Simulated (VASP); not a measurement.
# TaSO3 (R3c) in VASP: single point with r2SCAN

Aim: the single point of TaSO3 with r2SCAN.

All numbers are computed with VASP 6.6.1; they aren't measurements. Logs are shortened: lines on timing, memory, paths and dates and some standing lists are left out, and cuts for length are marked.

### Step 1. The cell of the first run

It takes space group R3c (No. 161, trigonal). The conventional cell has a = 5.417 Å, b = 5.417 Å, c = 14.486 Å, α = 90.00°, β = 90.00°, γ = 120.00°. Within 2.8 Å of S (site symmetry 3) lie 6 O at 2.15 to 2.42 Å. Ta (site symmetry 3) has 6 O at 2.01 to 2.18 Å within 2.7 Å. Within 2.7 Å of O (site symmetry 1) lie 2 Ta at 2.01 to 2.18 Å and 2 S at 2.15 to 2.42 Å.

### Step 2. Single point, r2SCAN

The input, POSCAR:

```
TaSO3
1.0
    2.7084990000      4.6912520000      0.0000000000
   -2.7084990000      4.6912520000      0.0000000000
    0.0000000000     -3.1275010000      4.8287690000
S Ta O
2 2 6
Direct
    0.2808000000      0.2808000000      0.8424000000
    0.7808000000      0.7808000000      0.3424000000
    0.0009000000      0.0009000000      0.0027000000
    0.5009000000      0.5009000000      0.5027000000
    0.1192700000      0.3637000000      0.2094000000
    0.7264300000      0.1192700000      0.2094000000
    0.3637000000      0.7264300000      0.2094000000
    0.2264300000      0.8637000000      0.7094000000
    0.8637000000      0.6192700000      0.7094000000
    0.6192700000      0.2264300000      0.7094000000
```

The input, INCAR.step1:

```
SYSTEM = TaSO3
  ALGO = Normal
  EDIFF = 1E-4
  ENCUT = 520
  GGA = PE
  ISMEAR = 0
  LASPH = .True.
  LCHARG = .False.
  LREAL = .False.
  LWAVE = .True.
  NBANDS = 46
  NELM = 80
  PREC = Accurate
  SIGMA = 0.0218
```

The input, INCAR.step2:

```
SYSTEM = TaSO3
  ALGO = Normal
  EDIFF = 1E-7
  ENCUT = 520
  ISIF = 2
  ISMEAR = 0
  ISTART = 1
  LASPH = .True.
  LCHARG = .False.
  LMIXTAU = .True.
  LREAL = .False.
  LWAVE = .False.
  METAGGA = R2SCAN
  NBANDS = 46
  NELM = 80
  PREC = Accurate
  SIGMA = 0.0218
```

The input, KPOINTS:

```
k-points
0
Gamma
  6 6 6
  0 0 0
```

Potentials or basis: VASP PAW PBE potentials, release 64 (S, Ta_pv, O).

Run with:

```sh
$ cat potpaw_PBE.64/S/POTCAR potpaw_PBE.64/Ta_pv/POTCAR potpaw_PBE.64/O/POTCAR > POTCAR
$ cp INCAR.step1 INCAR
$ mpirun -np 1 vasp_std > vasp.out
$ cp INCAR.step2 INCAR
$ mpirun -np 1 vasp_std > vasp.out
```

OUTCAR:

```text
SYSTEM = TaSO3
   EDIFF = 1E-7
   ENCUT = 520
   ISIF = 2
   ISMEAR = 0
   ISTART = 1
   LASPH = .True.
   LREAL = .False.
   METAGGA = R2SCAN
   NELM = 80
   PREC = Accurate

 ion  position               nearest neighbor table
   1  0.281  0.281  0.842-   8 2.15  10 2.15   9 2.15   4 3.19
   2  0.781  0.781  0.342-   7 2.15   6 2.15   5 2.15   3 3.19
   3  0.001  0.001  0.003-   5 2.01   6 2.01   7 2.01   9 2.18   8 2.18  10 2.18   2 3.19
   4  0.501  0.501  0.503-   9 2.01  10 2.01   8 2.01   5 2.18   7 2.18   6 2.18   1 3.19
   5  0.119  0.364  0.209-   3 2.01   2 2.15   4 2.18
   6  0.726  0.119  0.209-   3 2.01   2 2.15   4 2.18
   7  0.364  0.726  0.209-   3 2.01   2 2.15   4 2.18
   8  0.226  0.864  0.709-   4 2.01   1 2.15   3 2.18
   9  0.864  0.619  0.709-   4 2.01   1 2.15   3 2.18
  10  0.619  0.226  0.709-   4 2.01   1 2.15   3 2.18

  LATTYP: Found a trigonal (rhomboedric) cell.
 ALAT       =     5.7531116866
 COS(alpha) =     0.5567163180

  Lattice vectors:

 A1 = (   2.7084990000,   1.5637510000,   4.8287690000)
 A2 = (  -2.7084990000,   1.5637510000,   4.8287690000)
 A3 = (   0.0000000000,  -3.1275010000,   4.8287690000)

Analysis of symmetry for initial positions (statically):
=====================================================================
 Subroutine PRICEL returns:
 Original cell was already a primitive cell.

 Routine SETGRP: Setting up the symmetry group for a
 trigonal (rhombohedral) supercell.

 Subroutine GETGRP returns: Found  6 space group operations
 (whereof  3 operations were pure point group operations)
 out of a pool of 12 trial point group operations.

The static configuration has the point symmetry C_3 .
 The point group associated with its full space group is C_3v.

Analysis of symmetry for dynamics (positions and initial velocities):
=====================================================================
 Subroutine PRICEL returns:
 Original cell was already a primitive cell.

 Routine SETGRP: Setting up the symmetry group for a
 trigonal (rhombohedral) supercell.

 Subroutine GETGRP returns: Found  6 space group operations
 (whereof  3 operations were pure point group operations)
 out of a pool of 12 trial point group operations.

The dynamic configuration has the point symmetry C_3 .
 The point group associated with its full space group is C_3v.

 Subroutine INISYM returns: Found  6 space group operations
 (whereof  3 operations are pure point group operations),
 and found     1 'primitive' translations

----------------------------------------------------------------------------------------

                                     Primitive cell

  volume of cell :     122.7111

  direct lattice vectors                    reciprocal lattice vectors
     2.708499000  4.691252000  0.000000000     0.184604093  0.106581356  0.069030699
    -2.708499000  4.691252000  0.000000000    -0.184604093  0.106581356  0.069030699
     0.000000000 -3.127501000  4.828769000     0.000000000  0.000000000  0.207092118

  length of vectors
     5.416992908  5.416992908  5.753109816     0.224061362  0.224061362  0.207092118

  position of ions in fractional coordinates (direct lattice)
     0.280800000  0.280800000  0.842400000
     0.780800000  0.780800000  0.342400000
     0.000900000  0.000900000  0.002700000
     0.500900000  0.500900000  0.502700000
     0.119270000  0.363700000  0.209400000
     0.726430000  0.119270000  0.209400000
     0.363700000  0.726430000  0.209400000
     0.226430000  0.863700000  0.709400000
     0.863700000  0.619270000  0.709400000
     0.619270000  0.226430000  0.709400000

  ion indices of the primitive-cell ions
   primitive index   ion index
                 1           1
                 2           2
                 3           3
                 4           4
                 5           5
                 6           6
                 7           7
                 8           8
                 9           9
                10          10

----------------------------------------------------------------------------------------

 KPOINTS: k-points

Automatic generation of k-mesh.
 Grid dimensions read from file:
 generate k-points for:    6    6    6

 Generating k-lattice:

  Cartesian coordinates                     Fractional coordinates (reciprocal lattice)
     0.030767349  0.017763559  0.011505116     0.166666667  0.000000000  0.000000000
    -0.030767349  0.017763559  0.011505116     0.000000000  0.166666667  0.000000000
     0.000000000  0.000000000  0.034515353     0.000000000  0.000000000  0.166666667

  Length of vectors
     0.037343560  0.037343560  0.034515353

  Shift w.r.t. Gamma in fractional coordinates (k-lattice)
     0.000000000  0.000000000  0.000000000

 Subroutine IBZKPT returns following result:
 ===========================================

 Found     32 irreducible k-points:

 Following reciprocal coordinates:
            Coordinates               Weight
  0.000000  0.000000  0.000000      1.000000
  0.166667 -0.000000 -0.000000      6.000000
  0.333333  0.000000 -0.000000      6.000000
  0.500000  0.000000 -0.000000      3.000000
  0.166667  0.166667 -0.000000      6.000000
  0.333333  0.166667 -0.000000     12.000000
[... 16 lines left out ...]
  0.333333  0.333333  0.166667      6.000000
  0.500000  0.333333  0.166667     12.000000
 [... further k-points ...]
   k-points           NKPTS =     32   k-points in BZ     NKDIM =     32   number of bands    NBANDS=     46
   number of dos      NEDOS =    301   number of ions     NIONS =     10
   total plane-waves  NPLWV =  76800
   dimension x,y,z NGX =    40 NGY =   40 NGZ =   48
   dimension x,y,z NGXF=    80 NGYF=   80 NGZF=   96
   ions per type =               2   2   6
   NGX,Y,Z   is equivalent  to a cutoff of  12.28, 12.28, 13.87 a.u.
   NGXF,Y,Z  is equivalent  to a cutoff of  24.55, 24.55, 27.74 a.u.
 SYSTEM =  TaSO3
   PREC   = accura    normal or accurate (medium, high low for compatibility)
   ISTART =      1    job   : 0-new  1-cont  2-samecut
   ICHARG =      0    charge: 1-file 2-atom 10-const
   ISPIN  =      1    spin polarized calculation?
   LNONCOLLINEAR =      F non collinear calculations
   LSORBIT =      F    spin-orbit coupling
   LASPH  =      T    aspherical Exc in radial PAW
   ENCUT  =  520.0 eV  38.22 Ry    6.18 a.u.  10.07 10.07 10.70*2*pi/ulx,y,z
   NELM   =     80;   NELMIN=  2; NELMDL=  0     # of ELM steps
   EDIFF  = 0.1E-06   stopping-criterion for ELM
   LREAL  =      F    real-space projection
   EDIFFG = 0.1E-05   stopping-criterion for IOM
   NSW    =      0    number of steps for IOM
   IBRION =     -1    ionic relax: 0-MD 1-quasi-New 2-CG
   NFREE  =      0    steps in history (QN), initial steepest desc. (CG)
   ISIF   =      2    stress and relaxation
   ISYM   =      2    0-nonsym 1-usesym 2-fastsym
   POTIM  = 0.5000    time-step for ionic-motion
   TEBEG  =    0.0;   TEEND  =   0.0 temperature during run
   PSTRESS=    0.0 pullay stress
   NELECT =      70.0000    total number of electrons
   NUPDOWN=      -1.0000    fix difference up-down
   EMIN   =  10.00;   EMAX   =-10.00  energy-range for DOS
   EFERMI =   0.00;   METHOD = LEGACY
   ISMEAR =     0;   SIGMA  =   0.02  broadening in eV -4-tet -1-fermi 0-gaus
   EFERMI_NEDOS =   21; number of points for ismear=-14 and -15
   IALGO  =     38    algorithm
   IMIX   =      4    mixing-type and parameters
     AMIX     =   0.40;   BMIX     =  1.00
     AMIX_MAG =   1.60;   BMIX_MAG =  1.00
  volume/ion in A,a.u.               =      12.27        82.81
  Fermi-wavevector in a.u.,A,eV,Ry     =   1.357728  2.565735 25.081337  1.843426
  Thomas-Fermi vector in A             =   2.484622
   LORBIT       =      0    0 simple, 1 ext, 2 COOP (PROOUT), +10 PAW based schemes
   METAGGA = R2SCAN    functional components
   LHFCALC =     F    Hartree Fock is set to
   AEXX    =    0.0000 exact exchange contribution
   IVDW    =     0    specifies the selected vdW correction
   LEPSILON=     F    determine dielectric tensor
   LRPA    =     F    only Hartree local field effects (RPA)
 non-spin polarized calculation
 Gauss-broadening in eV      SIGMA  =   0.02
  energy-cutoff  :      520.00
  volume of cell :      122.71
 maximum number of plane-waves:      3318
   NGX = 21   NGY = 21   NGZ = 21

 number of electron      70.0000008 magnetization

 Free energy of the ion-electron system (eV)
  ---------------------------------------------------
  ext. energy  EPLUGINS =         0.00000000
  ---------------------------------------------------
  free energy    TOTEN  =      -159.90062132 eV

  energy without entropy =     -159.89997877  energy(sigma->0) =     -159.90030004

 E-fermi :   5.6737     XC(G=0): -11.8713

 val. band max:        5.6625025784   @ k =   0.1667  -0.0000  -0.0000
 cond. band min:       5.7010271497   @ k =   0.1667   0.1667  -0.0000
 fundamental gap:      0.0385245713
 Fermi energy:         5.6736858595

 k-point     1 :       0.0000    0.0000    0.0000
  band No.  band energies     occupation
      1     -32.7192      2.00000
      2     -32.7046      2.00000
      3     -32.7046      2.00000
      4     -32.6417      2.00000
      5     -32.6369      2.00000
      6     -32.6369      2.00000
[... 38 lines left out ...]
     45      10.1045      0.00000
     46      10.1045      0.00000

 k-point     2 :       0.1667   -0.0000   -0.0000
  band No.  band energies     occupation
      1     -32.7144      2.00000
      2     -32.7002      2.00000
      3     -32.7000      2.00000
      4     -32.6477      2.00000
      5     -32.6415      2.00000
      6     -32.6410      2.00000
[... 1070 lines left out ...]
 k-point    24 :       0.5000    0.3333    0.1667
  band No.  band energies     occupation
      1     -32.7164      2.00000
      2     -32.7152      2.00000
      3     -32.6931      2.00000
      4     -32.6552      2.00000
      5     -32.6345      2.00000
      6     -32.6332      2.00000
[... 38 lines left out ...]
     45      10.1411      0.00000
     46      10.2832      0.00000

 [... further k-points ...]

------------------------ aborting loop because EDIFF is reached ----------------------------------------

  FORCE on cell =-STRESS in cart. coord.  units (eV):
  Direction    XX          YY          ZZ          XY          YZ          ZX
  --------------------------------------------------------------------------------------
  -------------------------------------------------------------------------------------
  Total       -1.7392722     -1.7392678     -4.4543507      0.0000000     -0.0000003     -0.0000000
  in kB      -22.7088038    -22.7087469    -58.1582226      0.0000000     -0.0000040     -0.0000000
  external PRESSURE =     -34.5252578 kB  Pullay stress =       0.0000000 kB

 VOLUME and BASIS-vectors are now :
 -----------------------------------------------------------------------------
  energy-cutoff  :      520.00
  volume of cell :      122.71
      direct lattice vectors                 reciprocal lattice vectors
     2.708499000  4.691252000  0.000000000     0.184604093  0.106581356  0.069030699
    -2.708499000  4.691252000  0.000000000    -0.184604093  0.106581356  0.069030699
     0.000000000 -3.127501000  4.828769000     0.000000000  0.000000000  0.207092118

 POSITION                                       TOTAL-FORCE (eV/Angst)
 -----------------------------------------------------------------------------------
      0.00000      0.00000      4.06776         0.000000     -0.000000     -1.963642
      0.00000      6.25500      1.65337         0.000000     -0.000000     -1.963642
      0.00000      0.00000      0.01304         0.000000      0.000000      0.119886
      0.00000      3.12750      2.42742         0.000000      0.000000      0.119886
     -0.66204      1.61084      1.01114         1.392406     -1.138737      0.614585
      1.64449      3.31249      1.01114         0.289973      1.775226      0.614585
     -0.98245      4.45918      1.01114        -1.682379     -0.636489      0.614585
     -1.72605      2.89543      3.42553         1.682379     -0.636489      0.614585
      0.66204      4.73834      3.42553        -1.392406     -1.138737      0.614585
      1.06401      1.74874      3.42553        -0.289973      1.775226      0.614585
 -----------------------------------------------------------------------------------
    total drift:                               -0.000000      0.000080      0.000098

  FREE ENERGIE OF THE ION-ELECTRON SYSTEM (eV)
  ---------------------------------------------------
  free  energy   TOTEN  =      -159.9006213167 eV

  energy  without entropy=     -159.8999787683  energy(sigma->0) =     -159.90030004
```

It took 6 min on 1 thread of Intel Xeon 6975P-C (Granite Rapids), shared host; peak memory 0.38 GiB.

Results:

```
Free energy            : -159.9006 eV
Pressure               : -3.5 GPa
Largest force          : 1.964 eV/Å
Band gap on the k mesh : zero (bands 35 and 36 overlap by 0.50 eV)
```

Forces in eV/Å, atoms in the order of the input:
```
S    0.000  0.000 -1.964
S    0.000  0.000 -1.964
Ta   0.000  0.000  0.120
Ta   0.000  0.000  0.120
O    1.392 -1.139  0.615
O    0.290  1.775  0.615
O   -1.682 -0.636  0.615
O    1.682 -0.636  0.615
O   -1.392 -1.139  0.615
O   -0.290  1.775  0.615
```

Stress tensor (GPa, compression positive):
```
-2.27  0.00  0.00
 0.00 -2.27  0.00
 0.00  0.00 -5.82
```

Caveat: the cell stands under tension; the PAW data sets were made with another functional, which shifts forces and pressure a little; spin-orbit coupling is left out, which moves the levels of the heavy elements.

The gap in the log of VASP goes by the Fermi energy; the results here count the filled bands.